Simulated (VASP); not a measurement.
## Hf3F: single point with LDA

The system is Hf3F, a slab with vacuum.

```
Hf F
1.0
     3.08291    0.00000    0.00000
     0.00000    3.08291    0.00000
     0.00000    0.00000   21.09278
Hf F
3 1
Direct
  0.50000 0.50000 0.18964
  0.00000 0.00000 0.28673
  0.50000 0.50000 0.38368
  0.00000 0.00000 0.47565
```

```
Program             : VASP 6.6.1
Task                : single point
Functional          : LDA
Potentials or basis : VASP PAW LDA potentials, release 64 (Hf_pv, F)
Cutoff              : 520 eV
k mesh              : 9 × 9 × 1
Occupations         : gaussian, width 0.1 eV
Spin                : no spin polarisation
```

```json
{
  "Largest force": "3.858 eV/Å",
  "Band gap on the k mesh": "zero (an odd number of electrons rules out a gap without spin polarisation)"
}
```

Forces in eV/Å, atoms in the order of the input:
```
Hf   0.000  0.000  0.111
Hf   0.000  0.000 -0.737
Hf   0.000  0.000  3.858
F    0.000  0.000 -3.232
```

Levels at points of the mesh, in eV from the Fermi level:
| k point | band 15 | band 16 | band 17 | band 18 | band 19 | band 20 | band 21 | band 22 |
| --- | --- | --- | --- | --- | --- | --- | --- | --- |
| (0.00, 0.00, 0.00) | -1.97 | -1.97 | -1.94 | -1.07 | -0.01 | 0.93 | 1.74 | 1.74 |

It took 95 s on 1 thread of Intel(R) Xeon(R) Platinum 8488C (Sapphire Rapids), on a shared host, peak memory 0.27 GiB.

Caveat: spin-orbit coupling is left out, which moves the levels of the heavy elements.
